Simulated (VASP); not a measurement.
# TiAl14 in VASP: further runs

The runs below take TiAl14 through single point, with PBE.

All numbers are computed with VASP 6.6.1; they aren't measurements. Logs are shortened: lines on timing, memory, paths and dates and some standing lists are left out, and cuts for length are marked.

## (1) The cell of the first run

The cell holds a slab with vacuum, 15 atoms: a = 4.949 Å, b = 4.949 Å, c = 21.332 Å, α = 90.00°, β = 90.00°, γ = 120.00°.

## (2) Single point, PBE

File INCAR:

```
SYSTEM = TiAl14
ALGO = Normal
DIPOL = 0.5 0.5 0.500
EDIFF = 1E-6
ENCUT = 400
GGA = PE
GGA_COMPAT = .FALSE.
IDIPOL = 3
ISIF = 2
ISMEAR = 1
LASPH = .TRUE.
LCHARG = .FALSE.
LDIPOL = .TRUE.
LREAL = .FALSE.
LWAVE = .FALSE.
NBANDS = 40
NELM = 120
NELMDL = -8
PREC = Accurate
SIGMA = 0.1
```

File KPOINTS:

```
k-points
0
G
  9 9 1
  0 0 0
```

File POSCAR:

```
TiAl14
1.0
    4.2859434061      2.4744905793      0.0000000000
   -4.2859434061      2.4744905793      0.0000000000
    0.0000000000      0.0000000000     21.3318960504
Al Ti
14 1
Direct
    0.0008744405      0.0000000000      0.2800951986
    0.3324588928      0.6657922261      0.2800951986
    0.6666666667      0.3342077739      0.2800951986
    0.3380821064      1.0000000000      0.3923070689
    0.6666666667      0.6714154397      0.3923070689
   -0.0047487731      0.3285845603      0.3923070689
    0.0000000000      0.6666666667      0.4999990291
    0.3333333333      0.3333333333      0.4999990291
   -0.0047486758      0.0000000000      0.6076910365
    0.3380820091      0.6714153425      0.6076910365
    0.6666666667      0.3285846575      0.6076910365
    0.3324590079      1.0000000000      0.7199029106
    0.6666666667      0.6657923413      0.7199029106
    0.0008743254      0.3342076587      0.7199029106
    0.6666666667      1.0000000000      0.4999991616
```

Potentials or basis: VASP PAW PBE potentials, release 64 (Al, Ti_sv).

The run is started by

```
$ cat potpaw_PBE.64/Al/POTCAR potpaw_PBE.64/Ti_sv/POTCAR > POTCAR
$ mpirun -np 1 vasp_std > vasp.out
```

OUTCAR:

```text
SYSTEM = TiAl14
   EDIFF = 1E-6
   ENCUT = 400
   GGA = PE
   ISIF = 2
   ISMEAR = 1
   LASPH = .TRUE.
   LREAL = .FALSE.
   NELM = 120
   NELMDL = -8
   PREC = Accurate

 ion  position               nearest neighbor table
   1  0.001  0.000  0.280-   2 2.85   3 2.85   2 2.85   3 2.85   3 2.86   2 2.86   5 2.90   6 2.90
                             4 2.92
   2  0.332  0.666  0.280-   3 2.85   1 2.85   3 2.85   1 2.85   1 2.86   3 2.86   4 2.90   5 2.90
                             6 2.92
   3  0.667  0.334  0.280-   2 2.85   1 2.85   2 2.85   1 2.85   1 2.86   2 2.86   6 2.90   4 2.90
                             5 2.92
   4  0.338  0.000  0.392-  15 2.81   6 2.82   5 2.82   8 2.84   7 2.84   5 2.88   5 2.88   6 2.88
                             6 2.88   2 2.90   3 2.90   1 2.92
   5  0.667  0.671  0.392-  15 2.81   4 2.82   6 2.82   7 2.84   8 2.84   6 2.88   4 2.88   4 2.88
                             6 2.88   1 2.90   2 2.90   3 2.92
   6  0.995  0.329  0.392-  15 2.81   4 2.82   5 2.82   7 2.84   8 2.84   5 2.88   4 2.88   4 2.88
                             5 2.88   3 2.90   1 2.90   2 2.92
   7  0.000  0.667  0.500-   5 2.84   6 2.84   4 2.84   9 2.84  10 2.84  11 2.84  15 2.86   8 2.86
                             8 2.86   8 2.86  15 2.86  15 2.86
   8  0.333  0.333  0.500-   4 2.84   6 2.84   5 2.84   9 2.84  11 2.84  10 2.84   7 2.86  15 2.86
                             7 2.86  15 2.86   7 2.86  15 2.86
   9  0.995  0.000  0.608-  15 2.81  11 2.82  10 2.82   7 2.84   8 2.84  10 2.88  10 2.88  11 2.88
                            11 2.88  14 2.90  13 2.90  12 2.92
  10  0.338  0.671  0.608-  15 2.81  11 2.82   9 2.82   7 2.84   8 2.84   9 2.88  11 2.88   9 2.88
                            11 2.88  12 2.90  13 2.90  14 2.92
  11  0.667  0.329  0.608-  15 2.81   9 2.82  10 2.82   7 2.84   8 2.84  10 2.88   9 2.88   9 2.88
                            10 2.88  14 2.90  12 2.90  13 2.92
  12  0.332  0.000  0.720-  14 2.85  13 2.85  14 2.85  13 2.85  13 2.86  14 2.86  10 2.90  11 2.90
                             9 2.92
  13  0.667  0.666  0.720-  12 2.85  14 2.85  14 2.85  12 2.85  14 2.86  12 2.86   9 2.90  10 2.90
                            11 2.92
  14  0.001  0.334  0.720-  12 2.85  13 2.85  13 2.85  12 2.85  13 2.86  12 2.86  11 2.90   9 2.90
                            10 2.92
  15  0.667  0.000  0.500-   9 2.81  11 2.81  10 2.81   6 2.81   4 2.81   5 2.81   7 2.86   8 2.86
                             8 2.86   8 2.86   7 2.86   7 2.86

  LATTYP: Found a hexagonal cell.
 ALAT       =     4.9489811585
 C/A-ratio  =     4.3103611364

  Lattice vectors:

 A1 = (   4.2859434061,   2.4744905793,   0.0000000000)
 A2 = (  -4.2859434061,   2.4744905793,   0.0000000000)
 A3 = (   0.0000000000,   0.0000000000,  21.3318960504)

Analysis of symmetry for initial positions (statically):
=====================================================================
 Subroutine PRICEL returns:
 Original cell was already a primitive cell.

 Routine SETGRP: Setting up the symmetry group for a
 hexagonal supercell.

 Subroutine GETGRP returns: Found 12 space group operations
[... 164 lines left out ...]
 Methfessel and Paxton  Order N= 1 SIGMA  =   0.10
  energy-cutoff  :      400.00
  volume of cell :      452.47
 maximum number of plane-waves:      8248
   NGX = 17   NGY = 17   NGZ = 69

 number of electron      53.9999994 magnetization

 dipolmoment           0.000000      0.000000      0.000997 electrons x Angstroem

 Free energy of the ion-electron system (eV)
  ---------------------------------------------------
  ext. energy  EPLUGINS =         0.00000000
  ---------------------------------------------------
  free energy    TOTEN  =       -58.98049686 eV

  energy without entropy =      -58.97676553  energy(sigma->0) =      -58.97925308

 E-fermi :   2.5239     XC(G=0):  -6.4993

 val. band max:        2.5152510360   @ k =   0.1111  -0.0000   0.0000
 cond. band min:       2.5518140548   @ k =   0.2222   0.0000   0.0000
 fundamental gap:      0.0365630188
 Fermi energy:         2.5238743108

 k-point     1 :       0.0000    0.0000    0.0000
  band No.  band energies     occupation
      1     -53.9320      2.00000
      2     -30.2412      2.00000
      3     -30.2412      2.00000
      4     -30.2120      2.00000
      5      -7.8705      2.00000
      6      -7.4413      2.00000
[... 493 lines left out ...]
     38       5.6044      0.00000
     39       5.6044      0.00000
 [bands above 39 left out]

------------------------ aborting loop because EDIFF is reached ----------------------------------------

 vacuum level on the upper side and lower side of the slab       (xc-potential included)        -0.315        -0.323

  FORCE on cell =-STRESS in cart. coord.  units (eV):
  Direction    XX          YY          ZZ          XY          YZ          ZX
  --------------------------------------------------------------------------------------
  -------------------------------------------------------------------------------------
  Total       -4.8432352     -4.8432352     -0.1148548      0.0000000     -0.0000000     -0.0000000
  in kB      -17.1496181    -17.1496181     -0.4066942      0.0000000     -0.0000000     -0.0000000
  external PRESSURE =     -11.5686435 kB  Pullay stress =       0.0000000 kB

 VOLUME and BASIS-vectors are now :
 -----------------------------------------------------------------------------
  energy-cutoff  :      400.00
  volume of cell :      452.47
      direct lattice vectors                 reciprocal lattice vectors
     4.285943406  2.474490579  0.000000000     0.116660430  0.202061792  0.000000000
    -4.285943406  2.474490579  0.000000000    -0.116660430  0.202061792  0.000000000
     0.000000000  0.000000000 21.331896050     0.000000000  0.000000000  0.046878158

 POSITION                                       TOTAL-FORCE (eV/Angst)
 -----------------------------------------------------------------------------------
      0.00375      0.00216      5.97496        -0.000269     -0.000155      0.000999
     -1.42865      2.47016      5.97496         0.000000      0.000311      0.000999
      1.42490      2.47665      5.97496         0.000269     -0.000155      0.000999
      1.44900      0.83658      8.36865        -0.002123     -0.001226     -0.003270
     -0.02035      3.31107      8.36865         0.002123     -0.001226     -0.003270
      2.85730      3.27582      8.36865         0.000000      0.002451     -0.003270
     -2.85730      1.64966     10.66593         0.000000     -0.000000      0.000000
      0.00000      1.64966     10.66593         0.000000     -0.000000     -0.000000
      4.26559      2.46274     12.96320         0.002123      0.001226      0.003270
     -1.42865      2.49799     12.96320         0.000000     -0.002451      0.003270
      1.44900      2.46274     12.96320        -0.002123      0.001226      0.003270
      1.42490      0.82267     15.35689         0.000269      0.000155     -0.000999
      0.00375      3.29716     15.35689        -0.000269      0.000155     -0.000999
     -1.42865      0.82916     15.35689         0.000000     -0.000311     -0.000999
      2.85730      1.64966     10.66593         0.000000     -0.000000     -0.000000
 -----------------------------------------------------------------------------------
    total drift:                                0.000135      0.000078      0.068513

  FREE ENERGIE OF THE ION-ELECTRON SYSTEM (eV)
  ---------------------------------------------------
  free  energy   TOTEN  =       -58.9804968559 eV

  energy  without entropy=      -58.9767655282  energy(sigma->0) =      -58.97925308

 vacuum level on the upper side and lower side of the slab         6.364         6.356
```

stdout:

```text
POSCAR found type information on POSCAR AlTi
 POSCAR found :  2 types and      15 ions
 scaLAPACK will be used
 LDA part: xc-table for (Slater+PW92), standard interpolation
 POSCAR, INCAR and KPOINTS ok, starting setup
 FFT: planning ... GRIDC
 FFT: planning ... GRID_SOFT
 FFT: planning ... GRID
 WAVECAR not read
 entering main loop
```

It took 4 min on 1 thread of Intel Xeon 8481C, shared host; peak memory 0.43 GiB.

Results:

- Free energy: -58.9805 eV
- Largest force: 0.004 eV/Å
- Band gap on the k mesh: zero (bands 27 and 28 overlap by 0.78 eV)

Forces on the atoms (eV/Å):
```
Al   0.000  0.000  0.001
Al   0.000  0.000  0.001
Al   0.000  0.000  0.001
Al  -0.002 -0.001 -0.003
Al   0.002 -0.001 -0.003
Al   0.000  0.002 -0.003
Al   0.000  0.000  0.000
Al   0.000  0.000  0.000
Al   0.002  0.001  0.003
Al   0.000 -0.002  0.003
Al  -0.002  0.001  0.003
Al   0.000  0.000 -0.001
Al   0.000  0.000 -0.001
Al   0.000  0.000 -0.001
Ti   0.000  0.000  0.000
```

Levels at points of the mesh, in eV from the Fermi level:
```tsv
k point	band 24	band 25	band 26	band 27	band 28	band 29	band 30	band 31
(0.00, 0.00, 0.00)	-1.68	-1.34	-0.92	-0.49	-0.49	-0.24	-0.24	-0.21
```

## (3) Single point, PBE

File INCAR:

```
PREC     = Accurate       # precision mode
ENCUT    = 400            # plane-wave cutoff, eV
EDIFF    = 1E-6           # SCF threshold, eV
ISMEAR   = 1              # smearing method
SIGMA    = 0.1            # smearing width, eV
LREAL    = F              # projectors in reciprocal space
LASPH    = T              # aspherical terms in the spheres
NELM     = 120            # most SCF steps
ALGO     = Normal         # electronic algorithm
ISIF     = 2              # what is computed and relaxed
LWAVE    = F              # write WAVECAR
LCHARG   = F              # write CHGCAR
LDIPOL   = T            
IDIPOL   = 3            
DIPOL    = 0.5 0.5 0.500
GGA      = PE             # functional
NBANDS   = 40             # bands
GGA_COMPAT= F            
NELMDL   = -8
```

File KPOINTS:

```
Automatic mesh
0
Gamma
  6 6 1
```

File POSCAR:

```
TiAl14
1.0
    4.2859434061      2.4744905793      0.0000000000
   -4.2859434061      2.4744905793      0.0000000000
    0.0000000000      0.0000000000     21.3318960504
Al Ti
14 1
Direct
    0.0010599425      0.0000000000      0.2804808160
    0.3322733908      0.6656067242      0.2804808160
    0.6666666667      0.3343932758      0.2804808160
    0.3381991397      1.0000000000      0.3931019312
    0.6666666667      0.6715324730      0.3931019312
   -0.0048658063      0.3284675270      0.3931019312
    0.0000000000      0.6666666667      0.4999985547
    0.3333333333      0.3333333333      0.4999985547
   -0.0048663438      0.0000000000      0.6068959425
    0.3381996771      0.6715330104      0.6068959425
    0.6666666667      0.3284669896      0.6068959425
    0.3322741964      1.0000000000      0.7195176499
    0.6666666667      0.6656075298      0.7195176499
    0.0010591369      0.3343924702      0.7195176499
    0.6666666667      1.0000000000      0.4999997356
```

Potentials or basis: VASP PAW PBE potentials, release 64 (Al, Ti_sv).

The run is started by

```
$ cat potpaw_PBE.64/Al/POTCAR potpaw_PBE.64/Ti_sv/POTCAR > POTCAR
$ mpirun -np 1 vasp_std > vasp.out
```

OUTCAR:

```text
PREC = Accurate
   ENCUT = 400
   EDIFF = 1E-6
   ISMEAR = 1
   LREAL = F
   LASPH = T
   NELM = 120
   ISIF = 2
   GGA = PE
   NELMDL = -8

 ion  position               nearest neighbor table
   1  0.001  0.000  0.280-   2 2.85   3 2.85   3 2.85   2 2.85   3 2.87   2 2.87   6 2.91   5 2.91
                             4 2.92
   2  0.332  0.666  0.280-   1 2.85   3 2.85   1 2.85   3 2.85   3 2.87   1 2.87   4 2.91   5 2.91
                             6 2.92
   3  0.667  0.334  0.280-   2 2.85   1 2.85   1 2.85   2 2.85   1 2.87   2 2.87   6 2.91   4 2.91
                             5 2.92
   4  0.338  0.000  0.393-  15 2.80   5 2.82   6 2.82   8 2.82   7 2.82   6 2.88   5 2.88   5 2.88
                             6 2.88   2 2.91   3 2.91   1 2.92
   5  0.667  0.672  0.393-  15 2.80   4 2.82   6 2.82   7 2.82   8 2.82   6 2.88   4 2.88   4 2.88
                             6 2.88   1 2.91   2 2.91   3 2.92
   6  0.995  0.328  0.393-  15 2.80   4 2.82   5 2.82   8 2.82   7 2.82   5 2.88   4 2.88   4 2.88
                             5 2.88   3 2.91   1 2.91   2 2.92
   7  0.000  0.667  0.500-   5 2.82   4 2.82   6 2.82   9 2.82  11 2.82  10 2.82   8 2.86  15 2.86
                             8 2.86   8 2.86  15 2.86  15 2.86
   8  0.333  0.333  0.500-   6 2.82   4 2.82   5 2.82  10 2.82   9 2.82  11 2.82   7 2.86  15 2.86
                             7 2.86   7 2.86  15 2.86  15 2.86
   9  0.995  0.000  0.607-  15 2.80  11 2.82  10 2.82   7 2.82   8 2.82  11 2.88  10 2.88  10 2.88
                            11 2.88  14 2.91  13 2.91  12 2.92
  10  0.338  0.672  0.607-  15 2.80   9 2.82  11 2.82   8 2.82   7 2.82  11 2.88  11 2.88   9 2.88
                             9 2.88  13 2.91  12 2.91  14 2.92
  11  0.667  0.328  0.607-  15 2.80   9 2.82  10 2.82   7 2.82   8 2.82  10 2.88  10 2.88   9 2.88
                             9 2.88  14 2.91  12 2.91  13 2.92
  12  0.332  0.000  0.720-  14 2.85  13 2.85  14 2.85  13 2.85  13 2.87  14 2.87  10 2.91  11 2.91
                             9 2.92
  13  0.667  0.666  0.720-  12 2.85  14 2.85  14 2.85  12 2.85  14 2.87  12 2.87   9 2.91  10 2.91
                            11 2.92
  14  0.001  0.334  0.720-  12 2.85  13 2.85  13 2.85  12 2.85  13 2.87  12 2.87   9 2.91  11 2.91
                            10 2.92
  15  0.667  0.000  0.500-   9 2.80  11 2.80  10 2.80   5 2.80   4 2.80   6 2.80   7 2.86   8 2.86
                             8 2.86   8 2.86   7 2.86   7 2.86

[... 199 lines left out ...]
 cond. band min:       2.5500536097   @ k =   0.1667   0.0000   0.0000
 fundamental gap:      0.0484797291
 Fermi energy:         2.5402727698

 k-point     1 :       0.0000    0.0000    0.0000
  band No.  band energies     occupation
      1     -53.8419      2.00000
      2     -30.1478      2.00000
      3     -30.1478      2.00000
      4     -30.1375      2.00000
      5      -7.8883      2.00000
      6      -7.4473      2.00000
[... 283 lines left out ...]
     38       5.6202      0.00000
     39       5.6202      0.00000
 [bands above 39 left out]

------------------------ aborting loop because EDIFF is reached ----------------------------------------

 vacuum level on the upper side and lower side of the slab       (xc-potential included)        -0.310        -0.318

  FORCE on cell =-STRESS in cart. coord.  units (eV):
  Direction    XX          YY          ZZ          XY          YZ          ZX
  --------------------------------------------------------------------------------------
  -------------------------------------------------------------------------------------
  Total       -4.7873234     -4.7873234      0.0877439      0.0000000      0.0000000     -0.0000000
  in kB      -16.9516376    -16.9516376      0.3106961      0.0000000      0.0000000     -0.0000000
  external PRESSURE =     -11.1975263 kB  Pullay stress =       0.0000000 kB

 VOLUME and BASIS-vectors are now :
 -----------------------------------------------------------------------------
  energy-cutoff  :      400.00
  volume of cell :      452.47
      direct lattice vectors                 reciprocal lattice vectors
     4.285943406  2.474490579  0.000000000     0.116660430  0.202061792  0.000000000
    -4.285943406  2.474490579  0.000000000    -0.116660430  0.202061792  0.000000000
     0.000000000  0.000000000 21.331896050     0.000000000  0.000000000  0.046878158

 POSITION                                       TOTAL-FORCE (eV/Angst)
 -----------------------------------------------------------------------------------
      0.00454      0.00262      5.98319         0.000616      0.000355     -0.004862
     -1.42865      2.46924      5.98319        -0.000000     -0.000711     -0.004862
      1.42410      2.47711      5.98319        -0.000616      0.000355     -0.004862
      1.44950      0.83687      8.38561         0.006545      0.003779     -0.006121
     -0.02085      3.31136      8.38561        -0.006545      0.003779     -0.006121
      2.85730      3.27524      8.38561        -0.000000     -0.007558     -0.006121
     -2.85730      1.64966     10.66592        -0.000000     -0.000000     -0.000000
      0.00000      1.64966     10.66592        -0.000000     -0.000000     -0.000000
      4.26509      2.46245     12.94624        -0.006545     -0.003779      0.006121
     -1.42865      2.49857     12.94624        -0.000000      0.007558      0.006121
      1.44950      2.46245     12.94624         0.006545     -0.003779      0.006121
      1.42411      0.82221     15.34868        -0.000616     -0.000355      0.004862
      0.00454      3.29670     15.34868         0.000616     -0.000355      0.004862
     -1.42865      0.83007     15.34868        -0.000000      0.000711      0.004862
      2.85730      1.64966     10.66594        -0.000000     -0.000000     -0.000000
 -----------------------------------------------------------------------------------
    total drift:                                0.000136      0.000078      0.041176

  FREE ENERGIE OF THE ION-ELECTRON SYSTEM (eV)
  ---------------------------------------------------
  free  energy   TOTEN  =       -59.0056382104 eV

  energy  without entropy=      -58.9967426568  energy(sigma->0) =      -59.00267303

 vacuum level on the upper side and lower side of the slab         6.362         6.354
```

OSZICAR:

```text
N       E                     dE             d eps       ncg     rms          rms(c)
DAV:   1     0.172806238753E+03    0.17281E+03   -0.17982E+04   616   0.873E+02
DAV:   2    -0.404836810590E+02   -0.21329E+03   -0.20436E+03   672   0.193E+02
DAV:   3    -0.598848771972E+02   -0.19401E+02   -0.18954E+02   888   0.476E+01
[... 17 lines left out ...]
DAV:  21    -0.590055936178E+02   -0.26034E-03   -0.19224E-05   632   0.108E-02    0.524E-03
DAV:  22    -0.590056078671E+02   -0.14249E-04   -0.14264E-06   544   0.565E-03    0.260E-03
DAV:  23    -0.590056364188E+02   -0.28552E-04   -0.30742E-06   512   0.357E-03    0.769E-04
DAV:  24    -0.590056374923E+02   -0.10736E-05   -0.17870E-07   488   0.190E-03    0.537E-04
DAV:  25    -0.590056382104E+02   -0.71804E-06   -0.12158E-07   472   0.113E-03
   1 F= -.59005638E+02 E0= -.59002673E+02  d E =-.889555E-02
```

It took 3.8 min on 1 thread of Intel Xeon 8481C, shared host; peak memory 0.4 GiB.

Results:

| Quantity | Value |
| --- | --- |
| Free energy | -59.0056 eV |
| Largest force | 0.010 eV/Å |
| Band gap on the k mesh | zero (bands 27 and 28 overlap by 0.70 eV) |

Forces in eV/Å, atoms in the order of the input:
```
Al   0.001  0.000 -0.005
Al   0.000 -0.001 -0.005
Al  -0.001  0.000 -0.005
Al   0.007  0.004 -0.006
Al  -0.007  0.004 -0.006
Al   0.000 -0.008 -0.006
Al   0.000  0.000  0.000
Al   0.000  0.000  0.000
Al  -0.007 -0.004  0.006
Al   0.000  0.008  0.006
Al   0.007 -0.004  0.006
Al  -0.001  0.000  0.005
Al   0.001  0.000  0.005
Al   0.000  0.001  0.005
Ti   0.000  0.000  0.000
```

The gap in the log of VASP goes by the Fermi energy; the results here count the filled bands.